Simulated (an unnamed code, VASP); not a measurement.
AlFe: VASP beside the unnamed code

```xyz
2
Lattice="2.6745 0.0000 0.0000 0.0000 2.6745 0.0000 0.0000 0.0000 3.2193" Properties=species:S:1:pos:R:3 pbc="T T T"
Al    0.0000    0.0000    0.0000
Fe    1.3373    1.3373    1.6097
```

Alike in both runs: task single point; functional PBEsol; k mesh 18 × 18 × 18; occupations gaussian, width 0.15 eV; collinear spin.

```csv
,VASP,unnamed code
version,VASP 6.6.1,unnamed code
potentials or method,"VASP PAW PBE potentials, release 64 (Al, Fe)","scalar-relativistic, plane waves, PAW"
plane-wave cutoff (eV),520,520
valence electrons in the cell,11,19
```

|  | VASP | unnamed code | unnamed code less VASP |
| --- | --- | --- | --- |
| gap on the k mesh at the Fermi level (eV) | none | none | - |
| pressure (GPa) | 5.8 | 5.6 | -0.15 |
| traceless stress, the component that is largest in VASP (GPa) | -4.96 | -4.70 | +0.265 |
| net moment per atom (μB) | 0.60 | 0.60 | +0.003 |
| size of the moment on the site where the two differ most (μB) | 0.03 | 0.04 | +0.007 |

VASP's potentials were made for PBE, not for PBEsol. Site moments also hang on the region over which each program counts them. A gap of «none» marks a metal or a gap that the smearing closes. VASP's potentials hold 11 valence electrons a cell and the unnamed code's 19, so a difference there can come from the potentials and not from the codes.

Run times:

|  | VASP | unnamed code |
| --- | --- | --- |
| wall time | not given | 31 s |
| run on | 1 core | 1 thread |
| processor | AMD EPYC 9R45 (Zen 5) | Arm Neoverse V2 |
| launch command | `mpirun -np 1 vasp_std > vasp.out` | `dft run input.yaml --threads 1 --pin off --max-ram 2048MiB --backend cpu --events-out ev --progress --plain --runs-dir out` |

Each run was timed once on a shared host, so it is rough. A time includes anything else that the run computed. The unnamed code was a development build. These times show the scale of the cost.
